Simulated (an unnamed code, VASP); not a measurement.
Si3Ru5 in VASP and in the unnamed code

```xyz
16
Lattice="5.2056 0.0000 0.0000 0.0000 9.7691 0.0000 0.0000 0.0000 4.0118" Properties=species:S:1:pos:R:3 pbc="T T T"
Si    0.0000    0.0000    0.0000
Si    2.6028    4.8846    0.0000
Si    1.9074    8.4402    2.0059
Si    3.2983    1.3289    2.0059
Si    4.5102    6.2135    2.0059
Si    0.6955    3.5556    2.0059
Ru    0.0000    4.8846    0.0000
Ru    2.6028    0.0000    0.0000
Ru    0.8150    7.5473    0.0000
Ru    4.3906    2.2218    0.0000
Ru    3.4179    7.1064    0.0000
Ru    1.7878    2.6628    0.0000
Ru    1.7384    5.9555    2.0059
Ru    3.4673    3.8137    2.0059
Ru    4.3412    8.6982    2.0059
Ru    0.8645    1.0709    2.0059
```

Alike in both runs: functional PBEsol; k mesh 8 × 4 × 10; occupations gaussian, width 0.1 eV; no spin polarisation.

The unnamed code relaxed the structure, and its values are those at the end. VASP's run is a single point on that final structure, the one shown.

|  | VASP | unnamed code |
| --- | --- | --- |
| version | VASP 6.6.1 | unnamed code |
| potentials or method | VASP PAW PBE potentials, release 64 (Si, Ru_pv) | scalar-relativistic, plane waves, PAW |
| plane-wave cutoff (eV) | 500 | 420 |
| valence electrons in the cell | 164 | 184 |

```csv
,VASP,unnamed code,unnamed code less VASP
gap on the k mesh at the Fermi level (eV),none,none,-
pressure (GPa),0.2,0.0,-0.22
rms of the force components (eV/Å),0.008,0.001,-0.0067
```

VASP's potentials were made for PBE, not for PBEsol. A gap of «none» marks a metal or a gap that the smearing closes. VASP's potentials hold 164 valence electrons a cell and the unnamed code's 184, so a difference there can come from the potentials and not from the codes.

Run times:

|  | VASP | unnamed code |
| --- | --- | --- |
| wall time | not given | 8.4 min |
| run on | 1 core | 4 threads |
| processor | Intel Xeon 8259CL | Intel Xeon at 2.5 GHz (Skylake/Cascade Lake) |
| launch command | `mpirun -np 1 vasp_std > vasp.out` | `dft run input.yaml --threads 4 --pin off --max-ram 10240MiB --backend cpu --events-out ev --progress --plain --runs-dir out` |

Each time is that of a single run on a shared host, so it is rough. The unnamed code's time covers its whole relaxation, of 7 steps. The unnamed code was a development build. These times show the scale of the cost.
